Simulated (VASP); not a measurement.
# CrTeSe in VASP: settings compared, part 2 of 2

VASP 6.6.1. The steps go on from the part before.

**3. Relaxation of cell and atoms, PBEsol**

This run uses another cell than the first one.

Contents of INCAR:

```
SYSTEM = CrTeSe
PREC     = Accurate       ! precision mode
ENCUT    = 500            ! plane-wave cutoff, eV
EDIFF    = 1E-7           ! SCF threshold, eV
ISMEAR   = -1             ! smearing method
SIGMA    = 0.02           ! smearing width, eV
LREAL    = .FALSE.        ! projectors in reciprocal space
LASPH    = .TRUE.         ! aspherical terms in the spheres
NELM     = 120            ! most SCF steps
ALGO     = Normal         ! electronic algorithm
ISIF     = 3              ! what is computed and relaxed
LWAVE    = .FALSE.        ! write WAVECAR
LCHARG   = .FALSE.        ! write CHGCAR
LDIPOL   = .TRUE.       
IDIPOL   = 3            
DIPOL    = 0.5 0.5 0.293
GGA      = PS             ! functional
IBRION   = 2              ! ionic algorithm
NSW      = 80             ! ionic steps
EDIFFG   = -0.005         ! ionic threshold
GGA_COMPAT= .FALSE.      
NELMIN   = 4            
NELMDL   = -8           
LATTICE_CONSTRAINTS= .TRUE. .TRUE. .FALSE.
```

Contents of KPOINTS:

```
Automatic mesh
0
G
  12 12 1
  0 0 0
```

Contents of POSCAR:

```
CrTeSe
1.0
    3.3512119266      0.0000000000      0.0000000000
   -1.6756059633      2.9022346619      0.0000000000
    0.0000000000      0.0000000000     30.7528300408
Cr Se Te
1 1 1
Direct
    0.3333333333      0.6666666667      0.2955435602
    0.6666666667      0.3333333333      0.3444987368
    0.6666666667      0.3333333333      0.2379256807
```

Potentials or basis: VASP PAW PBE potentials, release 64 (Cr_pv, Se, Te).

On the command line:

```
> cat potpaw_PBE.64/Cr_pv/POTCAR potpaw_PBE.64/Se/POTCAR potpaw_PBE.64/Te/POTCAR > POTCAR
> mpirun -np 1 vasp_std > vasp.out
```

OUTCAR:

```text
SYSTEM = CrTeSe
   PREC = Accurate
   ENCUT = 500
   EDIFF = 1E-7
   ISMEAR = -1
   LREAL = .FALSE.
   LASPH = .TRUE.
   NELM = 120
   ISIF = 3
   GGA = PS
   IBRION = 2
   NSW = 80
   EDIFFG = -0.005
   NELMIN = 4
   NELMDL = -8

 ion  position               nearest neighbor table
   1  0.333  0.667  0.296-   2 2.45   2 2.45   2 2.45   3 2.62   3 2.62   3 2.62
   2  0.667  0.333  0.344-   1 2.45   1 2.45   1 2.45
   3  0.667  0.333  0.238-   1 2.62   1 2.62   1 2.62

  LATTYP: Found a hexagonal cell.
 ALAT       =     3.3512119266
 C/A-ratio  =     9.1766294446

  Lattice vectors:

 A1 = (   3.3512119266,   0.0000000000,   0.0000000000)
 A2 = (  -1.6756059633,   2.9022346619,   0.0000000000)
 A3 = (   0.0000000000,   0.0000000000,  30.7528300408)

Analysis of symmetry for initial positions (statically):
=====================================================================
 Subroutine PRICEL returns:
 Original cell was already a primitive cell.

 Routine SETGRP: Setting up the symmetry group for a
 hexagonal supercell.

 Subroutine GETGRP returns: Found  6 space group operations
 (whereof  6 operations were pure point group operations)
 out of a pool of 24 trial point group operations.

The static configuration has the point symmetry C_3v.
[... 165 lines left out ...]
  Total       -1.6717738     -1.6717738     -1.2068810      0.0000000     -0.0000000     -0.0000000
  in kB       -8.9550619     -8.9550619     -6.4648062      0.0000000     -0.0000000     -0.0000000
  external PRESSURE =      -8.1249767 kB  Pullay stress =       0.0000000 kB
[... 172 lines left out ...]
--------------------------------------- Ionic step        6  -------------------------------------------

 number of electron      23.9999993 magnetization

 dipolmoment           0.000000      0.000000      0.040880 electrons x Angstroem

 Free energy of the ion-electron system (eV)
  ---------------------------------------------------
  ext. energy  EPLUGINS =         0.00000000
  ---------------------------------------------------
  free energy    TOTEN  =       -18.41092852 eV

  energy without entropy =      -18.41092852  energy(sigma->0) =      -18.41092852

 E-fermi :  -2.1881     XC(G=0):  -2.6426

 val. band max:       -2.5537673986   @ k =   0.3333   0.3333   0.0000
 cond. band min:      -1.8322464684   @ k =   0.3333   0.3333   0.0000
 fundamental gap:      0.7215209302
 Fermi energy:        -2.1880512527

 k-point     1 :       0.0000    0.0000    0.0000
  band No.  band energies     occupation
      1     -45.2039      2.00000
      2     -45.1260      2.00000
      3     -45.1260      2.00000
      4     -16.6921      2.00000
      5     -15.4962      2.00000
      6      -7.9684      2.00000
[... 340 lines left out ...]
      5     -12.6439      2.00000
      6      -7.3861      2.00000
[... 8 lines left out ...]
     15      -0.7454      0.00000
     16       0.7625      0.00000

------------------------ aborting loop because EDIFF is reached ----------------------------------------

 vacuum level on the upper side and lower side of the slab       (xc-potential included)         0.296        -0.480

  FORCE on cell =-STRESS in cart. coord.  units (eV):
  Direction    XX          YY          ZZ          XY          YZ          ZX
  --------------------------------------------------------------------------------------
  -------------------------------------------------------------------------------------
  Total        0.0037749      0.0037749     -0.0105432      0.0000000     -0.0000000     -0.0000000
  in kB        0.0209885      0.0209885     -0.0586209      0.0000000     -0.0000000     -0.0000000
  external PRESSURE =      -0.0055479 kB  Pullay stress =       0.0000000 kB
[... 18 lines left out ...]
  FREE ENERGIE OF THE ION-ELECTRON SYSTEM (eV)
  ---------------------------------------------------
  free  energy   TOTEN  =       -18.4109285160 eV

  energy  without entropy=      -18.4109285155  energy(sigma->0) =      -18.41092852

 reached required accuracy - stopping structural energy minimisation

 vacuum level on the upper side and lower side of the slab         2.876         2.086
```

CONTCAR:

```text
CrTeSe
   1.00000000000000
     3.2893276745257376    0.0000000000000000    0.0000000000000000
    -1.6446638372628688    2.8486413275095441    0.0000000000000000
     0.0000000000000000    0.0000000000000000   30.7528300407999993
  Cr              Se              Te
     1     1     1
Direct
     0.3333333332999970    0.6666666667000030    0.2955200544547092
     0.6666666667000030    0.3333333332999970    0.3442561788260395
     0.6666666667000030    0.3333333332999970    0.2381917444192540

  0.00000000E+00  0.00000000E+00  0.00000000E+00
  0.00000000E+00  0.00000000E+00  0.00000000E+00
  0.00000000E+00  0.00000000E+00  0.00000000E+00
```

Wall time 5.3 min (1 thread of Intel Xeon 6975P-C (Granite Rapids), shared host); peak memory 0.44 GiB.

What came out:

```yaml
Free_energy: -18.4109 eV
Relaxed_cell: a = 3.289 Å, b = 3.289 Å, c = 30.753 Å, α = 90.00°, β = 90.00°, γ = 120.00°
Space_group_after_relaxing_to_0.1_Å: P3m1 (No. 156)
Energy_gained_by_relaxing: 11.5 meV/atom
Ionic_steps: 6
Band_gap_on_the_k_mesh: 0.72 eV
```

Step by step:
```
step  energy change (eV)  largest force (eV/Å)  pressure (GPa)  volume (Å³)
   1              0.0000                0.3654           -0.81       299.10
   2             -0.0239                0.2949            0.52       283.24
   3             -0.0344                0.0511            0.01       288.69
   4             -0.0345                0.0258            0.00       288.44
   5             -0.0345                0.0290            0.00       288.35
   6             -0.0346                0.0016            0.00       288.16
```

Final structure:
```cif
data_structure
_symmetry_space_group_name_H-M 'P 1'
_symmetry_Int_Tables_number 1
_cell_length_a 3.2893
_cell_length_b 3.2893
_cell_length_c 30.7528
_cell_angle_alpha 90.000
_cell_angle_beta 90.000
_cell_angle_gamma 120.000
_cell_volume 288.16
loop_
_atom_site_label
_atom_site_type_symbol
_atom_site_fract_x
_atom_site_fract_y
_atom_site_fract_z
_atom_site_occupancy
Cr1 Cr 0.33333 0.66667 0.29552 1
Se1 Se 0.66667 0.33333 0.34426 1
Te1 Te 0.66667 0.33333 0.23819 1
```

Levels at points of the mesh, in eV from the valence-band top:
```
           k point  band 8  band 9  band 10  band 11  band 12  band 13  band 14  band 15  band 16
(0.00, 0.00, 0.00)   -1.55   -1.55    -0.59    -0.59    -0.04     2.87     2.87     3.91     3.91
(0.50, 0.00, 0.00)   -3.39   -2.08    -1.48    -0.62    -0.39     1.00     1.14     2.76     3.22
```

Caveat: the relaxation moved the vacuum too, so the length across it says nothing of the material; the PAW data sets were made with another functional, which shifts forces and pressure a little; spin-orbit coupling is left out, which moves the levels of the heavy elements.

**4. Relaxation of cell and atoms, LDA**

This run uses another cell than the first one.

Contents of INCAR:

```
  ALGO = Normal
  DIPOL = 0.5 0.5 0.293
  EDIFF = 1E-7
  EDIFFG = -0.005
  ENCUT = 500
  GGA_COMPAT = F
  IBRION = 2
  IDIPOL = 3
  ISIF = 3
  ISMEAR = -1
  LASPH = T
  LATTICE_CONSTRAINTS = .TRUE. .TRUE. .FALSE.
  LCHARG = F
  LDIPOL = T
  LREAL = F
  LWAVE = F
  NELM = 120
  NELMDL = -8
  NELMIN = 4
  NSW = 80
  PREC = Accurate
  SIGMA = 0.02
```

Contents of KPOINTS:

```
k-points
0
Gamma
  12 12 1
```

POSCAR is that of step 3.

Potentials or basis: VASP PAW LDA potentials, release 64 (Cr_pv, Se, Te).

On the command line:

```
> cat potpaw_LDA.64/Cr_pv/POTCAR potpaw_LDA.64/Se/POTCAR potpaw_LDA.64/Te/POTCAR > POTCAR
> mpirun -np 1 vasp_std > vasp.out
```

OUTCAR:

```text
EDIFF = 1E-7
   EDIFFG = -0.005
   ENCUT = 500
   IBRION = 2
   ISIF = 3
   ISMEAR = -1
   LASPH = T
   LREAL = F
   NELM = 120
   NELMDL = -8
   NELMIN = 4
   NSW = 80
   PREC = Accurate

 ion  position               nearest neighbor table
   1  0.333  0.667  0.296-   2 2.45   2 2.45   2 2.45   3 2.62   3 2.62   3 2.62
   2  0.667  0.333  0.344-   1 2.45   1 2.45   1 2.45
   3  0.667  0.333  0.238-   1 2.62   1 2.62   1 2.62

  LATTYP: Found a hexagonal cell.
 ALAT       =     3.3512119266
 C/A-ratio  =     9.1766294446

  Lattice vectors:

 A1 = (   3.3512119266,   0.0000000000,   0.0000000000)
 A2 = (  -1.6756059633,   2.9022346619,   0.0000000000)
 A3 = (   0.0000000000,   0.0000000000,  30.7528300408)

Analysis of symmetry for initial positions (statically):
[... 368 lines left out ...]
 E-fermi :  -2.2932     XC(G=0):  -2.7041

 val. band max:       -2.6746305735   @ k =   0.3333   0.3333   0.0000
 cond. band min:      -1.9254969673   @ k =   0.3333   0.3333   0.0000
 fundamental gap:      0.7491336061
 Fermi energy:        -2.2931845642

 k-point     1 :       0.0000    0.0000    0.0000
  band No.  band energies     occupation
      1     -45.0566      2.00000
      2     -44.9593      2.00000
      3     -44.9593      2.00000
      4     -16.9181      2.00000
      5     -15.7138      2.00000
      6      -8.1423      2.00000
[... 340 lines left out ...]
      5     -12.7830      2.00000
      6      -7.5526      2.00000
[... 8 lines left out ...]
     15      -0.7927      0.00000
     16       0.7660      0.00000

------------------------ aborting loop because EDIFF is reached ----------------------------------------

 vacuum level on the upper side and lower side of the slab       (xc-potential included)         0.381        -0.411

  FORCE on cell =-STRESS in cart. coord.  units (eV):
  Direction    XX          YY          ZZ          XY          YZ          ZX
  --------------------------------------------------------------------------------------
  -------------------------------------------------------------------------------------
  Total       -0.0024197     -0.0024197     -0.0172764      0.0000000      0.0000000      0.0000000
  in kB       -0.0136838     -0.0136838     -0.0976993      0.0000000      0.0000000      0.0000000
  external PRESSURE =      -0.0416890 kB  Pullay stress =       0.0000000 kB
[... 18 lines left out ...]
  FREE ENERGIE OF THE ION-ELECTRON SYSTEM (eV)
  ---------------------------------------------------
  free  energy   TOTEN  =       -19.3230760431 eV

  energy  without entropy=      -19.3230760429  energy(sigma->0) =      -19.32307604

 reached required accuracy - stopping structural energy minimisation

 vacuum level on the upper side and lower side of the slab         3.049         2.246
```

OSZICAR:

```text
N       E                     dE             d eps       ncg     rms          rms(c)
DAV:   1     0.142075428255E+03    0.14208E+03   -0.10649E+04   816   0.107E+03
DAV:   2    -0.103918147826E+02   -0.15247E+03   -0.15136E+03   848   0.253E+02
DAV:   3    -0.211977717784E+02   -0.10806E+02   -0.10779E+02   792   0.659E+01
[... 165 lines left out ...]
DAV:   1    -0.193230753708E+02   -0.75543E-06   -0.24551E-04   608   0.122E-01    0.102E-02
DAV:   2    -0.193230768907E+02   -0.15199E-05   -0.23041E-05   720   0.363E-02    0.768E-03
DAV:   3    -0.193230770114E+02   -0.12074E-06   -0.27468E-05   744   0.399E-02    0.106E-02
DAV:   4    -0.193230761053E+02    0.90613E-06   -0.42564E-06   736   0.171E-02    0.355E-03
DAV:   5    -0.193230760431E+02    0.62111E-07   -0.63994E-07   584   0.665E-03
  16 F= -.19323076E+02 E0= -.19323076E+02  d E =-.140117E-05
```

Wall time 7 min (1 thread of Intel Xeon 6975P-C (Granite Rapids), shared host); peak memory 0.36 GiB.

Results:

| Item | Value |
| --- | --- |
| Free energy | -19.3231 eV |
| Relaxed cell | a = 3.262 Å, b = 3.262 Å, c = 30.753 Å, α = 90.00°, β = 90.00°, γ = 120.00° |
| Space group after relaxing (to 0.1 Å) | P3m1 (No. 156) |
| Energy gained by relaxing | 27.9 meV/atom |
| Ionic steps | 16 |
| Largest force after relaxing | 0.003 eV/Å |
| Band gap on the k mesh | 0.75 eV |

Forces in eV/Å, atoms in the order of the input:
```
Cr   0.000  0.000  0.003
Se   0.000  0.000 -0.003
Te   0.000  0.000  0.000
```

The path:
```csv
step,energy change (eV),largest force (eV/Å),pressure (GPa),volume (Å³)
1,0.0000,0.6294,-1.29,299.10
2,-0.0540,0.4768,0.91,274.90
3,-0.0836,0.0459,0.00,283.49
4,-0.0835,0.0485,0.03,283.19
5,-0.0836,0.0244,-0.02,283.54
6,-0.0836,0.0054,-0.01,283.42
7,-0.0836,0.0076,-0.01,283.41
8,-0.0836,0.0083,0.00,283.40
9,-0.0836,0.0056,0.00,283.31
10,-0.0836,0.0065,0.00,283.21
11,-0.0836,0.0061,0.01,283.23
12,-0.0836,0.0058,0.01,283.27
13,-0.0836,0.0056,0.01,283.29
14,-0.0836,0.0055,0.01,283.30
15,-0.0836,0.0056,0.00,283.30
16,-0.0836,0.0032,0.00,283.32
```

Final structure:
```yaml
crystal:
  lattice:
    - [3.26158, 0.00000, 0.00000]
    - [-1.63079, 2.82461, 0.00000]
    - [0.00000, 0.00000, 30.75283]
  atoms:
    - { symbol: Cr, position: [0.33333, 0.66667, 0.29550] }
    - { symbol: Se, position: [0.66667, 0.33333, 0.34392] }
    - { symbol: Te, position: [0.66667, 0.33333, 0.23855] }
```

Levels at points of the mesh, in eV from the valence-band top:
```tsv
k point	band 8	band 9	band 10	band 11	band 12	band 13	band 14	band 15	band 16
(0.00, 0.00, 0.00)	-1.57	-1.57	-0.59	-0.59	-0.05	2.99	2.99	4.06	4.06
(0.50, 0.00, 0.00)	-3.39	-2.10	-1.48	-0.62	-0.34	1.03	1.18	2.85	3.33
```

Caveat: the relaxation moved the vacuum too, so the length across it says nothing of the material; spin-orbit coupling is left out, which moves the levels of the heavy elements. Spin polarisation is off, so any magnetic state and its effect on volume and gap are missing.

**5. Relaxation of cell and atoms, r2SCAN**

This run uses another cell than the first one.

POSCAR is that of step 4.

Contents of INCAR.step1:

```
SYSTEM = CrTeSe
  PREC = Accurate
  ENCUT = 550
  ISMEAR = -1
  SIGMA = 0.02
  LREAL = .False.
  LASPH = .True.
  NELM = 120
  LDIPOL = .True.
  IDIPOL = 3
  DIPOL = 0.5 0.5 0.293
  GGA = PE
  ALGO = Normal
  EDIFF = 1E-5
  LWAVE = .True.
  LCHARG = .False.
  GGA_COMPAT = .False.
  IBRION = 2
  ISIF = 3
  EDIFFG = -0.005
  NELMIN = 4
  NSW = 100
  NELMDL = -8
  LATTICE_CONSTRAINTS = .TRUE. .TRUE. .FALSE.
```

Contents of INCAR.step2:

```
SYSTEM = CrTeSe
  PREC = Accurate
  ENCUT = 550
  EDIFF = 1E-7
  ISMEAR = -1
  SIGMA = 0.02
  LREAL = .False.
  LASPH = .True.
  NELM = 120
  ALGO = Normal
  ISIF = 3
  LWAVE = .False.
  LCHARG = .False.
  LDIPOL = .True.
  IDIPOL = 3
  DIPOL = 0.5 0.5 0.293
  METAGGA = R2SCAN
  LMIXTAU = .True.
  IBRION = 2
  NSW = 80
  EDIFFG = -0.005
  ISTART = 1
  GGA_COMPAT = .False.
  NELMIN = 4
  LATTICE_CONSTRAINTS = .TRUE. .TRUE. .FALSE.
```

Contents of KPOINTS:

```
regular mesh
0
Gamma
  12 12 1
  0 0 0
```

Potentials or basis: VASP PAW PBE potentials, release 64 (Cr_pv, Se, Te).

On the command line:

```
> cat potpaw_PBE.64/Cr_pv/POTCAR potpaw_PBE.64/Se/POTCAR potpaw_PBE.64/Te/POTCAR > POTCAR
> cp INCAR.step1 INCAR
> mpirun -np 1 vasp_std > vasp.out
> cp INCAR.step2 INCAR
> mpirun -np 1 vasp_std > vasp.out
```

Wall time 73 min (1 thread of Intel Xeon 6975P-C (Granite Rapids), shared host); peak memory 0.65 GiB.

The run converged. Its results:

- Free energy: -55.2558 eV
- Relaxed cell: a = 3.352 Å, b = 3.352 Å, c = 30.753 Å, α = 90.00°, β = 90.00°, γ = 120.00°
- Space group after relaxing (to 0.1 Å): P3m1 (No. 156)
- Energy gained by relaxing: 1.8 meV/atom
- Ionic steps: 8
- Largest force after relaxing: 0.005 eV/Å
- Band gap on the k mesh: 0.59 eV (least direct gap 0.66 eV)

Forces on the atoms (eV/Å):
```
Cr   0.000  0.000 -0.005
Se   0.000  0.000  0.001
Te   0.000  0.000  0.004
```

The path:
| step | energy change (eV) | largest force (eV/Å) | pressure (GPa) | volume (Å³) |
| --- | --- | --- | --- | --- |
| 1 | 0.0000 | 0.2757 | -0.25 | 299.10 |
| 2 | -0.0040 | 0.0516 | 0.08 | 296.73 |
| 3 | -0.0041 | 0.0782 | 0.04 | 297.01 |
| 4 | -0.0053 | 0.0236 | 0.01 | 298.52 |
| 5 | -0.0055 | 0.0069 | 0.00 | 299.17 |
| 6 | -0.0055 | 0.0090 | 0.00 | 299.30 |
| 7 | -0.0055 | 0.0081 | 0.00 | 299.25 |
| 8 | -0.0055 | 0.0049 | 0.00 | 299.29 |

Final structure:
```
Cr Se Te
1.0
     3.35226    0.00000    0.00000
    -1.67613    2.90314    0.00000
     0.00000    0.00000   30.75283
Cr Se Te
1 1 1
Direct
  0.33333 0.66667 0.29550
  0.66667 0.33333 0.34387
  0.66667 0.33333 0.23860
```

Levels at points of the mesh, in eV from the valence-band top:
| k point | band 10 | band 11 | band 12 | band 13 | band 14 | band 15 |
| --- | --- | --- | --- | --- | --- | --- |
| (0.00, 0.00, 0.00) | -0.80 | -0.80 | 0.00 | 2.67 | 2.67 | 3.64 |
| (0.50, 0.00, 0.00) | -1.57 | -0.77 | -0.61 | 0.86 | 1.04 | 2.73 |

Caveat: the relaxation moved the vacuum too, so the length across it says nothing of the material; the PAW data sets were made with another functional, which shifts forces and pressure a little; spin-orbit coupling is left out, which moves the levels of the heavy elements. Spin polarisation is off, so any magnetic state and its effect on volume and gap are missing.

**6. Overview**

```csv
level,potentials or basis,cell,cutoff (eV),gap on the mesh (eV),relaxed volume (Å³/atom)
PBE,"VASP PAW PBE potentials, release 64 (Cr_pv, Se, Te)","relaxed from a = 3.561, b = 3.561, c = 18.000 Å, angles 90.0, 90.0, 120.0°, 3 atoms, atomic positions A",500,0.62,58.32
PBEsol,"VASP PAW PBE potentials, release 64 (Cr_pv, Se, Te)","relaxed from a = 3.351, b = 3.351, c = 30.753 Å, angles 90.0, 90.0, 120.0°, 3 atoms, atomic positions B",500,0.72,96.05
LDA,"VASP PAW LDA potentials, release 64 (Cr_pv, Se, Te)","relaxed from a = 3.351, b = 3.351, c = 30.753 Å, angles 90.0, 90.0, 120.0°, 3 atoms, atomic positions B",500,0.75,94.44
r2SCAN,"VASP PAW PBE potentials, release 64 (Cr_pv, Se, Te)","relaxed from a = 3.351, b = 3.351, c = 30.753 Å, angles 90.0, 90.0, 120.0°, 3 atoms, atomic positions B",550,0.59,99.76
```

Alike in all rows: task relaxation of cell and atoms; no spin polarisation; k mesh 12 × 12 × 1; smearing fermi-dirac 0.02 eV.

Caveats: the relaxation moved the vacuum too, so the length across it says nothing of the material; spin-orbit coupling is left out, which moves the levels of the heavy elements; the PAW data sets were made with another functional, which shifts forces and pressure a little (at least some runs).

Total energies depend on the potentials used, so only differences within one code and one set of settings carry meaning.
